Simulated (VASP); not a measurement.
Here is a VASP 6.6.1 calculation.

File POSCAR:

```
Co
1.0
    2.4719999032      0.0000000000      0.0000000000
   -1.2359999516      2.1408147143      0.0000000000
    0.0000000000      0.0000000000      4.0211440800
Co
2
Direct
    0.6666666667      0.3333333333      0.7500000000
    0.3333333333      0.6666666667      0.2500000000
```

File INCAR.step1:

```
PREC = Accurate
ENCUT = 520
EDIFF = 1E-5
ISMEAR = -1
SIGMA = 0.05
LREAL = False
LASPH = True
NELM = 150
ALGO = Normal
ISIF = 2
LWAVE = True
LCHARG = False
ISPIN = 2
MAGMOM = 2 2
LORBIT = 11
LMAXMIX = 4
NBANDS = 20
GGA = PE
```

File INCAR.step2:

```
PREC = Accurate
ENCUT = 520
EDIFF = 1E-6
ISMEAR = -1
SIGMA = 0.05
LREAL = False
LASPH = True
NELM = 150
ALGO = Normal
ISIF = 2
LWAVE = False
LCHARG = False
ISPIN = 2
MAGMOM = 2 2
LORBIT = 11
LMAXMIX = 4
GGA = PE
LHFCALC = True
HFSCREEN = 0.2079
PRECFOCK = Normal
NBANDS = 20
ISTART = 1
```

KPOINTS

```
Automatic mesh
0
Gamma
  6 6 4
```

Potentials or basis: VASP PAW PBE potentials, release 64 (Co).

Launch:

```console
$ cat potpaw_PBE.64/Co/POTCAR > POTCAR
$ cp INCAR.step1 INCAR
$ mpirun -np 1 vasp_std > vasp.out
$ cp INCAR.step2 INCAR
$ mpirun -np 1 vasp_std > vasp.out
```

(1) Predict the net moment.

(2) Predict the pressure.

(3) Estimate the site moments.

Answers

(1) 3.57 μB per cell.

(2) 1.0 GPa.

(3) Co +1.84 μB.

Caveat: the k points lie up to 0.49 Å⁻¹ apart; the PAW data sets were made with another functional, which shifts forces and pressure a little.

The HSE06 single point behind this (2 atoms in its input) took 2.3 h (wall time) on one MPI rank of virtual AMD Turin. The host was shared with other jobs.
